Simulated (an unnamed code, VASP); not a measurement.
Mo: VASP beside the unnamed code

The input POSCAR:

```
Mo
1.0
    2.4619593575      0.0000000000      0.0000000000
   -1.2309796787      2.1321193467      0.0000000000
    0.0000000000      0.0000000000      2.5551807000
Mo
1
Direct
    0.0000000000      0.0000000000      0.5000000000
```

The input INCAR.step1:

```
SYSTEM = Mo
ALGO     = Normal         ! electronic algorithm
EDIFF    = 1E-4           ! SCF threshold, eV
ENCUT    = 520            ! plane-wave cutoff, eV
GGA      = PE             ! functional
ISMEAR   = 0              ! smearing method
LASPH    = .True.         ! aspherical terms in the spheres
LCHARG   = .False.        ! write CHGCAR
LREAL    = .False.        ! projectors in reciprocal space
LWAVE    = .True.         ! write WAVECAR
NBANDS   = 13             ! bands
NELM     = 60             ! most SCF steps
PREC     = Accurate       ! precision mode
SIGMA    = 0.15           ! smearing width, eV
```

INCAR.step2

```
SYSTEM = Mo
ALGO     = Normal         ! electronic algorithm
EDIFF    = 1E-6           ! SCF threshold, eV
ENCUT    = 520            ! plane-wave cutoff, eV
ISIF     = 2              ! what is computed and relaxed
ISMEAR   = 0              ! smearing method
ISTART   = 1            
LASPH    = .True.         ! aspherical terms in the spheres
LCHARG   = .False.        ! write CHGCAR
LMIXTAU  = .True.       
LREAL    = .False.        ! projectors in reciprocal space
LWAVE    = .False.        ! write WAVECAR
METAGGA  = R2SCAN         ! meta-GGA
NBANDS   = 13             ! bands
NELM     = 60             ! most SCF steps
PREC     = Accurate       ! precision mode
SIGMA    = 0.15           ! smearing width, eV
```

KPOINTS

```
k-points
0
Gamma
  18 18 18
  0 0 0
```

Input for the unnamed code:

```yaml
crystal:
  lattice:
    - [2.4619593575, 0.0, 0.0]
    - [-1.2309796787, 2.1321193467, 0.0]
    - [0.0, 0.0, 2.5551807]
  atoms:
    - { symbol: Mo, position: [0.0, 0.0, 0.5] }
basis:
  ecutwfc: 500
kpoints:
  mp_grid: { grid: [18, 18, 18] }
hamiltonian:
  xc: r2scan
scf:
  occupations: { method: gaussian, width: 0.15 }
output:
  forces: true
  stress: true
  eigenvalues: true
  write_density: true
  write_potential: true
  elf: true
  volumetric_format: npy
```

Change from the starting cell: strain -0.1000 x Voigt [1, 1, 0, 0, 0, 0], atoms carried along.

Alike in both runs: task single point; functional r2SCAN; k mesh 18 × 18 × 18; occupations gaussian, width 0.15 eV; no spin polarisation.

|  | VASP | unnamed code |
| --- | --- | --- |
| version | VASP 6.6.1 | unnamed code |
| potentials or method | VASP PAW PBE potentials, release 64 (Mo_sv) | scalar-relativistic, plane waves, PAW |
| plane-wave cutoff (eV) | 520 | 500 |
| valence electrons in the cell | 14 | 14 |

```csv
,VASP,unnamed code,unnamed code less VASP
gap on the k mesh at the Fermi level (eV),none,none,-
pressure (GPa),78.9,76.2,-2.75
"traceless stress, the component that is largest in VASP (GPa)",-44.99,-44.14,+0.847
```

VASP's potentials were made for PBE, not for r2SCAN. A gap of «none» marks a metal or a gap that the smearing closes. Both programs put the cell under a high pressure, so it lies far from rest at this level. The functional is the same, so the differences come from potentials, cutoffs and numerics.

Noted on VASP's run: the cell as given lies far from equilibrium.

Run times:

|  | VASP | unnamed code |
| --- | --- | --- |
| wall time | not given | 12 s |
| run on | 1 core | 1 thread |
| processor | AMD EPYC 9R45 (Zen 5) | AMD EPYC 7R43 (Zen 3) |
| launch command | `mpirun -np 1 vasp_std > vasp.out` | `dft run input.yaml --threads 1 --pin off --max-ram 2560MiB --backend cpu --events-out ev --progress --plain --runs-dir out` |

Each run was timed once on a host shared with other jobs, which can slow it. A time includes anything else that the run computed. The unnamed code was a development build.
